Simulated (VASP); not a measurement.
# MgO (Fm-3m) in VASP: single point with PBE

Aim: the single point of MgO with PBE.

Program: VASP 6.6.1. These are calculated values, not measurements. Logs are shortened: lines on timing, memory, paths and dates and some standing lists are left out, and cuts for length are marked.

## (1) The cell of the first run

The structure is cubic, space group Fm-3m (No. 225). The conventional cell has a = 4.254 Å, b = 4.254 Å, c = 4.254 Å, α = 90.00°, β = 90.00°, γ = 90.00°. Mg (site symmetry m-3m) has 6 O at 2.13 Å within 2.8 Å. Within 2.8 Å of O (site symmetry m-3m) lie 6 Mg at 2.13 Å.

## (2) Single point, PBE

Input file INCAR:

```
PREC = Accurate
ENCUT = 600
EDIFF = 1E-6
ISMEAR = 0
SIGMA = 0.01
LREAL = False
LASPH = True
NELM = 120
ALGO = Normal
ISIF = 2
LWAVE = False
LCHARG = False
GGA = PE
NBANDS = 11
GGA_COMPAT = False
```

Input file KPOINTS:

```
Automatic mesh
0
Gamma
  10 10 10
```

Input file POSCAR:

```
MgO
1.0
    0.0000000000      2.1269828781      2.1269828781
    2.1269828781      0.0000000000      2.1269828781
    2.1269828781      2.1269828781      0.0000000000
Mg O
1 1
Direct
    0.0000000000      0.0000000000      0.0000000000
    0.5000000000      0.5000000000      0.5000000000
```

Potentials or basis: VASP PAW PBE potentials, release 64 (Mg, O).

Launch:

```bash
$ cat potpaw_PBE.64/Mg/POTCAR potpaw_PBE.64/O/POTCAR > POTCAR
$ mpirun -np 1 vasp_std > vasp.out
```

OUTCAR:

```text
PREC = Accurate
   ENCUT = 600
   EDIFF = 1E-6
   ISMEAR = 0
   LREAL = False
   LASPH = True
   NELM = 120
   ISIF = 2
   GGA = PE

 ion  position               nearest neighbor table
   1  0.000  0.000  0.000-   2 2.13   2 2.13   2 2.13   2 2.13   2 2.13   2 2.13
   2  0.500  0.500  0.500-   1 2.13   1 2.13   1 2.13   1 2.13   1 2.13   1 2.13

  LATTYP: Found a face centered cubic cell.
 ALAT       =     4.2539657562

  Lattice vectors:

 A1 = (   0.0000000000,   2.1269828781,   2.1269828781)
 A2 = (   2.1269828781,   0.0000000000,   2.1269828781)
 A3 = (   2.1269828781,   2.1269828781,   0.0000000000)

Analysis of symmetry for initial positions (statically):
=====================================================================
 Subroutine PRICEL returns:
 Original cell was already a primitive cell.

 Routine SETGRP: Setting up the symmetry group for a
 face centered cubic supercell.

 Subroutine GETGRP returns: Found 48 space group operations
 (whereof 48 operations were pure point group operations)
 out of a pool of 48 trial point group operations.

The static configuration has the point symmetry O_h .

Analysis of symmetry for dynamics (positions and initial velocities):
=====================================================================
 Subroutine PRICEL returns:
 Original cell was already a primitive cell.

 Routine SETGRP: Setting up the symmetry group for a
 face centered cubic supercell.

 Subroutine GETGRP returns: Found 48 space group operations
 (whereof 48 operations were pure point group operations)
 out of a pool of 48 trial point group operations.

The dynamic configuration has the point symmetry O_h .

 Subroutine INISYM returns: Found 48 space group operations
 (whereof 48 operations are pure point group operations),
 and found     1 'primitive' translations

----------------------------------------------------------------------------------------

                                     Primitive cell

  volume of cell :      19.2452

  direct lattice vectors                    reciprocal lattice vectors
     0.000000000  2.126982878  2.126982878    -0.235074765  0.235074765  0.235074765
     2.126982878  0.000000000  2.126982878     0.235074765 -0.235074765  0.235074765
     2.126982878  2.126982878  0.000000000     0.235074765  0.235074765 -0.235074765

  length of vectors
     3.008008033  3.008008033  3.008008033     0.407161436  0.407161436  0.407161436

  position of ions in fractional coordinates (direct lattice)
     0.000000000  0.000000000  0.000000000
     0.500000000  0.500000000  0.500000000

[... 79 lines left out ...]
   NSW    =      0    number of steps for IOM
   IBRION =     -1    ionic relax: 0-MD 1-quasi-New 2-CG
   NFREE  =      0    steps in history (QN), initial steepest desc. (CG)
   ISIF   =      2    stress and relaxation
   ISYM   =      2    0-nonsym 1-usesym 2-fastsym
   POTIM  = 0.5000    time-step for ionic-motion
   TEBEG  =    0.0;   TEEND  =   0.0 temperature during run
   PSTRESS=    0.0 pullay stress
   NELECT =       8.0000    total number of electrons
   NUPDOWN=      -1.0000    fix difference up-down
   EMIN   =  10.00;   EMAX   =-10.00  energy-range for DOS
   EFERMI =   0.00;   METHOD = LEGACY
   ISMEAR =     0;   SIGMA  =   0.01  broadening in eV -4-tet -1-fermi 0-gaus
   EFERMI_NEDOS =   21; number of points for ismear=-14 and -15
   IALGO  =     38    algorithm
   IMIX   =      4    mixing-type and parameters
     AMIX     =   0.40;   BMIX     =  1.00
     AMIX_MAG =   1.60;   BMIX_MAG =  1.00
  volume/ion in A,a.u.               =       9.62        64.94
  Fermi-wavevector in a.u.,A,eV,Ry     =   1.221793  2.308853 20.310467  1.492777
  Thomas-Fermi vector in A             =   2.356962
   LORBIT       =      0    0 simple, 1 ext, 2 COOP (PROOUT), +10 PAW based schemes
   GGA     = PE    functional components
   LHFCALC =     F    Hartree Fock is set to
   AEXX    =    0.0000 exact exchange contribution
   IVDW    =     0    specifies the selected vdW correction
   LEPSILON=     F    determine dielectric tensor
   LRPA    =     F    only Hartree local field effects (RPA)
 non-spin polarized calculation
 Gauss-broadening in eV      SIGMA  =   0.01
  energy-cutoff  :      600.00
  volume of cell :       19.25
 maximum number of plane-waves:       656
   NGX = 13   NGY = 13   NGZ = 13

 number of electron       8.0000004 magnetization

 Free energy of the ion-electron system (eV)
  ---------------------------------------------------
  ext. energy  EPLUGINS =         0.00000000
  ---------------------------------------------------
  free energy    TOTEN  =       -11.91481276 eV

  energy without entropy =      -11.91481276  energy(sigma->0) =      -11.91481276

 E-fermi :   3.0392     XC(G=0): -10.9388

 val. band max:        2.9658007680   @ k =   0.0000   0.0000   0.0000
 cond. band min:       7.4094096577   @ k =   0.0000   0.0000   0.0000
 fundamental gap:      4.4436088898
 Fermi energy:         3.0391678261

 k-point     1 :       0.0000    0.0000    0.0000
  band No.  band energies     occupation
      1     -14.1474      2.00000
      2       2.9658      2.00000
      3       2.9658      2.00000
      4       2.9658      2.00000
      5       7.4094      0.00000
      6      18.5988      0.00000
      7      18.5988      0.00000
      8      18.5988      0.00000
      9      22.4361      0.00000
     10      24.1783      0.00000
     11      24.1783      0.00000
[... 309 lines left out ...]
 k-point    24 :       0.4000    0.3000    0.0000
  band No.  band energies     occupation
      1     -12.9767      2.00000
      2      -0.5132      2.00000
      3       1.7056      2.00000
      4       1.9170      2.00000
      5      12.2486      0.00000
      6      13.0501      0.00000
      7      16.2544      0.00000
      8      20.7562      0.00000
      9      20.9575      0.00000
     10      27.4897      0.00000
     11      29.3519      0.00000

 [... further k-points ...]
[... 5 lines left out ...]
  --------------------------------------------------------------------------------------
  -------------------------------------------------------------------------------------
  Total       -0.1259104     -0.1259104     -0.1259104      0.0000000     -0.0000000     -0.0000000
  in kB      -10.4821435    -10.4821435    -10.4821435      0.0000000     -0.0000000     -0.0000000
  external PRESSURE =     -10.4821435 kB  Pullay stress =       0.0000000 kB

 VOLUME and BASIS-vectors are now :
 -----------------------------------------------------------------------------
  energy-cutoff  :      600.00
  volume of cell :       19.25
      direct lattice vectors                 reciprocal lattice vectors
     0.000000000  2.126982878  2.126982878    -0.235074765  0.235074765  0.235074765
     2.126982878  0.000000000  2.126982878     0.235074765 -0.235074765  0.235074765
     2.126982878  2.126982878  0.000000000     0.235074765  0.235074765 -0.235074765

 POSITION                                       TOTAL-FORCE (eV/Angst)
 -----------------------------------------------------------------------------------
      0.00000      0.00000      0.00000        -0.000000     -0.000000     -0.000000
      2.12698      2.12698      2.12698         0.000000      0.000000      0.000000
 -----------------------------------------------------------------------------------
    total drift:                               -0.000000     -0.000000      0.000000

  FREE ENERGIE OF THE ION-ELECTRON SYSTEM (eV)
  ---------------------------------------------------
  free  energy   TOTEN  =       -11.9148127603 eV

  energy  without entropy=      -11.9148127603  energy(sigma->0) =      -11.91481276
```

OSZICAR:

```text
N       E                     dE             d eps       ncg     rms          rms(c)
DAV:   1     0.211831675186E+02    0.21183E+02   -0.48526E+03  1106   0.726E+02
DAV:   2    -0.126149075332E+02   -0.33798E+02   -0.32607E+02  1179   0.150E+02
DAV:   3    -0.134674293488E+02   -0.85252E+00   -0.85175E+00  1246   0.219E+01
DAV:   4    -0.134695669612E+02   -0.21376E-02   -0.21376E-02  1136   0.124E+00
DAV:   5    -0.134695740561E+02   -0.70949E-05   -0.70949E-05  1211   0.701E-02    0.719E+00
DAV:   6    -0.119352086184E+02    0.15344E+01   -0.89890E+00  1076   0.164E+01    0.227E+00
DAV:   7    -0.119208502807E+02    0.14358E-01   -0.62389E-02  1121   0.221E+00    0.135E+00
DAV:   8    -0.119152953510E+02    0.55549E-02   -0.30804E-02  1088   0.197E+00    0.256E-01
DAV:   9    -0.119148575701E+02    0.43778E-03   -0.64119E-04  1181   0.178E-01    0.145E-01
DAV:  10    -0.119148118650E+02    0.45705E-04   -0.58842E-04  1130   0.181E-01    0.865E-03
DAV:  11    -0.119148127603E+02   -0.89529E-06   -0.32378E-06  1199   0.150E-02
   1 F= -.11914813E+02 E0= -.11914813E+02  d E =-.710444E-28
```

stdout:

```text
POSCAR found type information on POSCAR MgO
 POSCAR found :  2 types and       2 ions
 scaLAPACK will be used
 LDA part: xc-table for (Slater+PW92), standard interpolation
 POSCAR, INCAR and KPOINTS ok, starting setup
 FFT: planning ... GRIDC
 FFT: planning ... GRID_SOFT
 FFT: planning ... GRID
 WAVECAR not read
 entering main loop
```

It took 11 s on 1 thread of Intel Xeon 8481C, shared host; peak memory 0.14 GiB.

Results:

```yaml
Free_energy: -11.9148 eV
Pressure: -1.0 GPa
Band_gap_on_the_k_mesh: 4.44 eV
```

Levels at points of the mesh, in eV from the valence-band top:
| k point | band 1 | band 2 | band 3 | band 4 | band 5 | band 6 | band 7 | band 8 |
| --- | --- | --- | --- | --- | --- | --- | --- | --- |
| (0.00, 0.00, 0.00) | -17.11 | 0.00 | 0.00 | 0.00 | 4.44 | 15.63 | 15.63 | 15.63 |
| (0.50, 0.00, 0.00) | -15.90 | -4.49 | -0.62 | -0.62 | 7.71 | 12.27 | 16.01 | 16.01 |
| (0.50, 0.50, 0.00) | -15.66 | -3.96 | -1.31 | -1.31 | 9.08 | 9.65 | 12.79 | 18.52 |
